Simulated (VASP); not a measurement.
A run of VASP 6.6.1 is set up as follows.

Contents of INCAR:

```
SYSTEM = LuGaP2
ALGO = Normal ; EDIFF = 1E-7
ENCUT = 520 ; GGA = PS
ISIF = 2 ; ISMEAR = -1
LASPH = .TRUE. ; LCHARG = .FALSE.
LREAL = Auto ; LWAVE = .FALSE.
NBANDS = 110 ; NELM = 100
PREC = Accurate ; SIGMA = 0.039
```

KPOINTS

```
k-points
0
G
  2 2 2
  0 0 0
```

Contents of POSCAR:

```
LuGaP2
1.0
    7.4426450000      0.0000000000      0.0000000000
    0.0000000000      7.4426450000      0.0000000000
    0.0000000000      0.0000000000      5.4676060000
Ga P Lu
4 8 4
Direct
    0.0058972314      0.0188004399     -0.0322404358
   -0.0062495255      0.5000728908     -0.0013901880
    0.4905156702      0.0075240724      0.0047216277
    0.5082903994      0.5132796204     -0.0022218133
    0.0056727145      0.0007266234      0.5016722127
    0.2455121801      0.2612181556      0.0088208624
   -0.0091022748      0.4989810746      0.4983676585
    0.2393592600      0.7473989422      0.0108606948
    0.4860140447     -0.0127666979      0.5146411428
    0.7467513230      0.2662448632      0.0152158001
    0.5005422132      0.4832080531      0.4974987225
    0.7449156852      0.7490545364     -0.0183380075
    0.2505497709      0.2456226248      0.4979005437
    0.2515420257      0.7480293632      0.5015562570
    0.7622087309      0.2475253085      0.5024250101
    0.7457798941      0.7493362911      0.5028672512
```

Potentials or basis: VASP PAW PBE potentials, release 64 (Ga_d, P, Lu).

Command:

```bash
$ cat potpaw_PBE.64/Ga_d/POTCAR potpaw_PBE.64/P/POTCAR potpaw_PBE.64/Lu/POTCAR > POTCAR
$ mpirun -np 1 vasp_std > vasp.out
```

Predict the pressure.

2.3 GPa.

What does it give for the band gap on the k mesh?

Zero (bands 96 and 97 overlap by 0.51 eV).

Estimate the largest force.

1.577 eV/Å.

Forces on the atoms (eV/Å):
```
Ga  -0.069 -0.105  0.008
Ga   0.095  0.264 -0.022
Ga   0.097 -0.015 -0.007
Ga  -0.275  0.021 -0.065
P   -0.780 -0.809  0.002
P    0.054  0.075 -0.484
P    0.800  0.086  0.088
P   -0.092 -0.018 -0.418
P    1.266  0.939 -0.049
P   -0.162 -0.367 -0.597
P   -0.187  0.748  0.034
P    0.093  0.323  1.096
Lu   0.069  0.382  0.427
Lu  -0.319 -0.988  0.330
Lu  -0.876 -0.590  0.503
Lu   0.285  0.056 -0.848
```

Caveat: the k points lie up to 0.57 Å⁻¹ apart, too coarse for converged energies and pressures of a metal; the atoms stand as in a frame of molecular dynamics; the PAW data sets were made with another functional, which shifts forces and pressure a little; spin-orbit coupling is left out, which moves the levels of the heavy elements.

The PBEsol single point behind this (16 atoms in its input) took 20 min of wall time on one MPI rank of virtual AMD Turin. The host was shared, so the time is rough.
